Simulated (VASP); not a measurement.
# Re (P6_3/mmc) in VASP: single point with PBE

Aim: the single point of Re with PBE.

Program: VASP 6.6.1. These are calculated values, not measurements. Logs are shortened: lines on timing, memory, paths and dates and some standing lists are left out, and cuts for length are marked.

## Step 1: The cell of the first run

The structure is hexagonal, space group P6_3/mmc (No. 194). Conventional cell: a = 2.782 Å, b = 2.782 Å, c = 4.362 Å, α = 90.00°, β = 90.00°, γ = 120.00°. Within 3.6 Å of Re (site symmetry -6m2) lie 12 Re at 2.71 to 2.78 Å.

## Step 2: Single point, PBE

INCAR

```
PREC = Accurate ; ENCUT = 600
EDIFF = 1E-6 ; ISMEAR = -1
SIGMA = 0.1 ; LREAL = F
LASPH = T ; NELM = 120
ALGO = Normal ; ISIF = 2
LWAVE = F ; LCHARG = F
GGA = PE ; NBANDS = 14
GGA_COMPAT = F
```

KPOINTS

```
regular mesh
0
Gamma
  14 14 8
```

POSCAR

```
Re
1.0
    1.3909139900      2.4091319100      0.0000000000
   -1.3909139900      2.4091319100      0.0000000000
    0.0000000000      0.0000000000      4.3621071400
Re
2
Direct
    0.3333300000      0.3333400000      0.7500000000
    0.6666600000      0.6666700000      0.2500000000
```

Potentials or basis: VASP PAW PBE potentials, release 64 (Re).

On the command line:

```sh
$ cat potpaw_PBE.64/Re/POTCAR > POTCAR
$ mpirun -np 1 vasp_std > vasp.out
```

OUTCAR:

```text
PREC = Accurate
   ENCUT = 600
   EDIFF = 1E-6
   ISMEAR = -1
   LREAL = F
   LASPH = T
   NELM = 120
   ISIF = 2
   GGA = PE

 ion  position               nearest neighbor table
   1  0.333  0.333  0.750-   2 2.71   2 2.71   2 2.71   2 2.71   2 2.71   2 2.71
   2  0.667  0.667  0.250-   1 2.71   1 2.71   1 2.71   1 2.71   1 2.71   1 2.71

  LATTYP: Found a hexagonal cell.
 ALAT       =     2.7818264301
 C/A-ratio  =     1.5680730806

  Lattice vectors:

 A1 = (   1.3909139900,  -2.4091319100,   0.0000000000)
 A2 = (   1.3909139900,   2.4091319100,   0.0000000000)
 A3 = (   0.0000000000,   0.0000000000,   4.3621071400)

Analysis of symmetry for initial positions (statically):
=====================================================================
 Subroutine PRICEL returns:
 Original cell was already a primitive cell.

 Routine SETGRP: Setting up the symmetry group for a
 hexagonal supercell.

 Subroutine GETGRP returns: Found  8 space group operations
 (whereof  2 operations were pure point group operations)
 out of a pool of 24 trial point group operations.

The static configuration has the point symmetry C_2 .
 The point group associated with its full space group is D_2h.

Analysis of symmetry for dynamics (positions and initial velocities):
=====================================================================
 Subroutine PRICEL returns:
 Original cell was already a primitive cell.

 Routine SETGRP: Setting up the symmetry group for a
 hexagonal supercell.

 Subroutine GETGRP returns: Found  8 space group operations
 (whereof  2 operations were pure point group operations)
 out of a pool of 24 trial point group operations.

The dynamic configuration has the point symmetry C_2 .
 The point group associated with its full space group is D_2h.

 Subroutine INISYM returns: Found  8 space group operations
 (whereof  2 operations are pure point group operations),
 and found     1 'primitive' translations

----------------------------------------------------------------------------------------

                                     Primitive cell

  volume of cell :      29.2339

  direct lattice vectors                    reciprocal lattice vectors
     1.390913990  2.409131910  0.000000000     0.359475858  0.207543638  0.000000000
    -1.390913990  2.409131910  0.000000000    -0.359475858  0.207543638  0.000000000
     0.000000000  0.000000000  4.362107140     0.000000000  0.000000000  0.229247006

  length of vectors
     2.781826430  2.781826430  4.362107140     0.415087044  0.415087044  0.229247006

  position of ions in fractional coordinates (direct lattice)
     0.333330000  0.333340000  0.750000000
     0.666660000  0.666670000  0.250000000

  ion indices of the primitive-cell ions
   primitive index   ion index
                 1           1
                 2           2

----------------------------------------------------------------------------------------

 KPOINTS: regular mesh

Automatic generation of k-mesh.
 Grid dimensions read from file:
 generate k-points for:   14   14    8

 Generating k-lattice:

  Cartesian coordinates                     Fractional coordinates (reciprocal lattice)
     0.025676847  0.014824546  0.000000000     0.071428571  0.000000000  0.000000000
    -0.025676847  0.014824546  0.000000000     0.000000000  0.071428571  0.000000000
     0.000000000  0.000000000  0.028655876     0.000000000  0.000000000  0.125000000

  Length of vectors
     0.029649075  0.029649075  0.028655876

  Shift w.r.t. Gamma in fractional coordinates (k-lattice)
     0.000000000  0.000000000  0.000000000

 Subroutine IBZKPT returns following result:
 ===========================================

 Found    285 irreducible k-points:

 Following reciprocal coordinates:
            Coordinates               Weight
  0.000000  0.000000  0.000000      1.000000
  0.071429  0.000000  0.000000      4.000000
  0.071429  0.071429  0.000000      2.000000
  0.142857  0.000000  0.000000      4.000000
  0.142857  0.142857  0.000000      2.000000
  0.214286  0.000000  0.000000      4.000000
[... 16 lines left out ...]
 -0.071429  0.214286  0.000000      4.000000
  0.357143  0.071429  0.000000      4.000000
 [... further k-points ...]
   k-points           NKPTS =    285   k-points in BZ     NKDIM =    285   number of bands    NBANDS=     14
   number of dos      NEDOS =    301   number of ions     NIONS =      2
   total plane-waves  NPLWV =  20736
   dimension x,y,z NGX =    24 NGY =   24 NGZ =   36
   dimension x,y,z NGXF=    48 NGYF=   48 NGZF=   72
   ions per type =               2
   NGX,Y,Z   is equivalent  to a cutoff of  14.34, 14.34, 13.72 a.u.
   NGXF,Y,Z  is equivalent  to a cutoff of  28.69, 28.69, 27.44 a.u.
 SYSTEM =  unknown system
   PREC   = accura    normal or accurate (medium, high low for compatibility)
   ISTART =      0    job   : 0-new  1-cont  2-samecut
   ICHARG =      2    charge: 1-file 2-atom 10-const
   ISPIN  =      1    spin polarized calculation?
   LNONCOLLINEAR =      F non collinear calculations
   LSORBIT =      F    spin-orbit coupling
   LASPH  =      T    aspherical Exc in radial PAW
   ENCUT  =  600.0 eV  44.10 Ry    6.64 a.u.   5.56  5.56  8.71*2*pi/ulx,y,z
   NELM   =    120;   NELMIN=  2; NELMDL= -5     # of ELM steps
   EDIFF  = 0.1E-05   stopping-criterion for ELM
   LREAL  =      F    real-space projection
   EDIFFG = 0.1E-04   stopping-criterion for IOM
   NSW    =      0    number of steps for IOM
   IBRION =     -1    ionic relax: 0-MD 1-quasi-New 2-CG
   NFREE  =      0    steps in history (QN), initial steepest desc. (CG)
   ISIF   =      2    stress and relaxation
   ISYM   =      2    0-nonsym 1-usesym 2-fastsym
   POTIM  = 0.5000    time-step for ionic-motion
   TEBEG  =    0.0;   TEEND  =   0.0 temperature during run
   PSTRESS=    0.0 pullay stress
   NELECT =      14.0000    total number of electrons
   NUPDOWN=      -1.0000    fix difference up-down
   EMIN   =  10.00;   EMAX   =-10.00  energy-range for DOS
   EFERMI =   0.00;   METHOD = LEGACY
   ISMEAR =    -1;   SIGMA  =   0.10  broadening in eV -4-tet -1-fermi 0-gaus
   EFERMI_NEDOS =   21; number of points for ismear=-14 and -15
   IALGO  =     38    algorithm
   IMIX   =      4    mixing-type and parameters
     AMIX     =   0.40;   BMIX     =  1.00
     AMIX_MAG =   1.60;   BMIX_MAG =  1.00
  volume/ion in A,a.u.               =      14.62        98.64
  Fermi-wavevector in a.u.,A,eV,Ry     =   1.280821  2.420401 22.320392  1.640503
  Thomas-Fermi vector in A             =   2.413227
   LORBIT       =      0    0 simple, 1 ext, 2 COOP (PROOUT), +10 PAW based schemes
   GGA     = PE    functional components
   LHFCALC =     F    Hartree Fock is set to
   AEXX    =    0.0000 exact exchange contribution
   IVDW    =     0    specifies the selected vdW correction
   LEPSILON=     F    determine dielectric tensor
   LRPA    =     F    only Hartree local field effects (RPA)
 non-spin polarized calculation
  energy-cutoff  :      600.00
  volume of cell :       29.23
 maximum number of plane-waves:      1014
 NGX is ok and might be reduce to    24

 number of electron      13.9999999 magnetization

 Free energy of the ion-electron system (eV)
  ---------------------------------------------------
  ext. energy  EPLUGINS =         0.00000000
  ---------------------------------------------------
  free energy    TOTEN  =       -24.84127630 eV

  energy without entropy =      -24.78180225  energy(sigma->0) =      -24.81153928

 E-fermi :   7.9354     XC(G=0): -13.7643

 val. band max:        7.9310406233   @ k =   0.1429   0.0000   0.0000
 cond. band min:       7.9381569439   @ k =  -0.1429   0.2857   0.5000
 fundamental gap:      0.0071163206
 Fermi energy:         7.9353983908

 k-point     1 :       0.0000    0.0000    0.0000
  band No.  band energies     occupation
      1      -1.9433      2.00000
      2       1.3299      2.00000
      3       6.3100      2.00000
      4       6.3100      2.00000
      5       6.7372      1.99999
      6       7.2437      1.99802
      7       7.2437      1.99802
      8       7.8878      1.23357
      9       7.8879      1.23304
     10       8.9410      0.00009
     11      11.3529      0.00000
     12      11.3531      0.00000
     13      18.4063      0.00000
     14      21.9677      0.00000

 k-point     2 :       0.0714    0.0000    0.0000
  band No.  band energies     occupation
      1      -1.7375      2.00000
      2       1.5161      2.00000
      3       5.8991      2.00000
      4       6.4970      2.00000
      5       7.0540      1.99970
      6       7.1338      1.99934
      7       7.4188      1.98865
      8       7.5664      1.95126
      9       7.7286      1.77545
     10       8.3260      0.03945
     11      11.4729      0.00000
     12      12.3332      0.00000
     13      18.4144      0.00000
     14      22.4206      0.00000

 k-point     3 :       0.0714    0.0714    0.0000
  band No.  band energies     occupation
      1      -1.7375      2.00000
      2       1.5161      2.00000
      3       5.8991      2.00000
      4       6.4971      2.00000
      5       7.0539      1.99970
      6       7.1339      1.99934
      7       7.4187      1.98866
      8       7.5664      1.95128
      9       7.7287      1.77530
     10       8.3260      0.03946
     11      11.4728      0.00000
     12      12.3333      0.00000
     13      18.4144      0.00000
     14      22.4206      0.00000
[... 324 lines left out ...]
 k-point    23 :      -0.0714    0.2143    0.0000
  band No.  band energies     occupation
      1       0.3587      2.00000
      2       2.8198      2.00000
      3       4.5810      2.00000
      4       4.6325      2.00000
      5       6.3365      2.00000
      6       6.4046      2.00000
      7       7.5331      1.96485
      8       8.5938      0.00276
      9       8.7173      0.00080
     10       9.6059      0.00000
     11      12.1223      0.00000
     12      17.1062      0.00000
     13      17.9345      0.00000
     14      22.9059      0.00000

 k-point    24 :       0.3571    0.0714    0.0000
  band No.  band energies     occupation
      1       1.2949      2.00000
      2       2.6755      2.00000
      3       3.6981      2.00000
      4       4.9033      2.00000
      5       6.0773      2.00000
      6       6.6103      2.00000
      7       7.2028      1.99868
      8       9.5699      0.00000
      9       9.9185      0.00000
     10      10.8366      0.00000
     11      12.3019      0.00000
     12      17.6685      0.00000
     13      18.8299      0.00000
     14      20.4350      0.00000

 [... further k-points ...]

------------------------ aborting loop because EDIFF is reached ----------------------------------------

  FORCE on cell =-STRESS in cart. coord.  units (eV):
  Direction    XX          YY          ZZ          XY          YZ          ZX
  --------------------------------------------------------------------------------------
  -------------------------------------------------------------------------------------
  Total        0.8400724      0.8402669      3.2403360     -0.0000000      0.0000000      0.0000000
  in kB       46.0405075     46.0511714    177.5879326     -0.0000000      0.0000000      0.0000000
  external PRESSURE =      89.8932038 kB  Pullay stress =       0.0000000 kB

 VOLUME and BASIS-vectors are now :
 -----------------------------------------------------------------------------
  energy-cutoff  :      600.00
  volume of cell :       29.23
      direct lattice vectors                 reciprocal lattice vectors
     1.390913990  2.409131910  0.000000000     0.359475858  0.207543638  0.000000000
    -1.390913990  2.409131910  0.000000000    -0.359475858  0.207543638  0.000000000
     0.000000000  0.000000000  4.362107140     0.000000000  0.000000000  0.229247006

 POSITION                                       TOTAL-FORCE (eV/Angst)
 -----------------------------------------------------------------------------------
     -0.00001      1.60610      3.27158         0.000000     -0.000077      0.000000
     -0.00001      3.21217      1.09053         0.000000      0.000077      0.000000
 -----------------------------------------------------------------------------------
    total drift:                                0.000000      0.000000     -0.000000

  FREE ENERGIE OF THE ION-ELECTRON SYSTEM (eV)
  ---------------------------------------------------
  free  energy   TOTEN  =       -24.8412762991 eV

  energy  without entropy=      -24.7818022539  energy(sigma->0) =      -24.81153928
```

It took 1.8 min on 1 thread of Intel Xeon 8481C, shared host; peak memory 0.25 GiB.

What came out:

```
Free energy            : -24.8413 eV
Pressure               : 9.0 GPa
Band gap on the k mesh : zero (bands 7 and 8 overlap by 3.37 eV)
```

Levels at points of the mesh, in eV from the Fermi level:
| k point | band 5 | band 6 | band 7 | band 8 | band 9 | band 10 |
| --- | --- | --- | --- | --- | --- | --- |
| (0.00, 0.00, 0.00) | -1.20 | -0.69 | -0.69 | -0.05 | -0.05 | 1.01 |
| (0.50, 0.00, 0.00) | -1.82 | -1.12 | -0.35 | 3.78 | 4.40 | 4.64 |
| (0.50, 0.50, 0.00) | -1.82 | -1.12 | -0.35 | 3.78 | 4.40 | 4.64 |
| (0.00, 0.00, 0.50) | -1.83 | -1.83 | -1.83 | -1.83 | 2.63 | 2.63 |
| (0.50, 0.00, 0.50) | 0.30 | 0.30 | 0.95 | 0.95 | 4.15 | 4.15 |
| (0.50, 0.50, 0.50) | 0.30 | 0.30 | 0.95 | 0.95 | 4.15 | 4.15 |

Caveat: the stress differs along the axes, from 5 to 18 GPa; spin-orbit coupling is left out, which moves the levels of the heavy elements.
